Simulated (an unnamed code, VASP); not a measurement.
## AgI in VASP and in the unnamed code

INCAR

```
PREC = Accurate
ENCUT = 500
EDIFF = 1E-6
ISMEAR = -1
SIGMA = 0.05
LREAL = F
LASPH = T
NELM = 120
ALGO = Normal
ISIF = 2
LWAVE = F
LCHARG = T
GGA = PS
LELF = T
LVHAR = T
NBANDS = 26
GGA_COMPAT = F
```

Contents of KPOINTS:

```
regular mesh
0
Gamma
  7 7 4
```

POSCAR

```
AgI
1.0
    4.5591937027      0.0000000000      0.0000000000
   -2.2795968513      3.9483775673      0.0000000000
    0.0000000000      0.0000000000      7.4695286806
I Ag
2 2
Direct
    0.3333333333      0.6666666667      0.5000000000
    0.6666666667      0.3333333333      0.0000000000
    0.3333333333      0.6666666667      0.1300000000
    0.6666666667      0.3333333333      0.6300000000
```

input.yaml

```yaml
crystal:
  lattice:
    - [4.5591937027, 0.0, 0.0]
    - [-2.2795968513, 3.9483775673, 0.0]
    - [0.0, 0.0, 7.4695286806]
  atoms:
    - { symbol: I, position: [0.3333333333, 0.6666666667, 0.5] }
    - { symbol: I, position: [0.6666666667, 0.3333333333, 0.0] }
    - { symbol: Ag, position: [0.3333333333, 0.6666666667, 0.13] }
    - { symbol: Ag, position: [0.6666666667, 0.3333333333, 0.63] }
kpoints:
  mp_grid: { grid: [7, 7, 4] }
scf:
  occupations: { method: fermi_dirac, width: 0.05 }
hamiltonian:
  xc: pbesol
  pseudopotentials: { kind: all_electron, lapw: { basis_error: 0.001 } }
output:
  forces: true
  stress: true
  eigenvalues: true
```

Change from the starting cell: volume scaled by 0.98.

Alike in both runs: task single point; functional PBEsol; k mesh 7 × 7 × 4; occupations fermi-dirac, width 0.05 eV; no spin polarisation.

|  | VASP | unnamed code |
| --- | --- | --- |
| version | VASP 6.6.1 | unnamed code |
| potentials or method | VASP PAW PBE potentials, release 64 (I, Ag), cutoff 500 eV | all-electron LAPW, scalar-relativistic |

|  | VASP | unnamed code | unnamed code less VASP |
| --- | --- | --- | --- |
| gap on the k mesh at the Fermi level (eV) | 1.24 | 1.24 | -0.004 |
| least direct gap on the mesh (eV) | 1.24 | 1.24 | -0.004 |
| pressure (GPa) | -0.1 | 0.0 | +0.05 |
| traceless stress, the component that is largest in VASP (GPa) | 0.37 | 0.37 | +0.004 |
| rms of the force components (eV/Å) | 0.049 | 0.050 | +0.0004 |

VASP's potentials were made for PBE, not for PBEsol. Atom by atom the forces differ by 0.000 eV/Å (rms over components). The unnamed code ran all-electron here, and VASP with PAW potentials.

Spin-orbit coupling is off throughout.

Time and hardware:

|  | VASP | unnamed code |
| --- | --- | --- |
| wall time | not given | 39 s |
| run on | 1 core | 2 threads |
| processor | Intel Xeon 8259CL | Arm Neoverse V2 |
| launch command | `mpirun -np 1 vasp_std > vasp.out` | `dft run input.yaml --threads 2 --pin off --max-ram 8192MiB --backend cpu --events-out ev --progress --plain --runs-dir out` |

Each run was timed once on a host shared with other jobs, which can slow it. A run may also have computed things that aren't shown. The unnamed code was a development build.
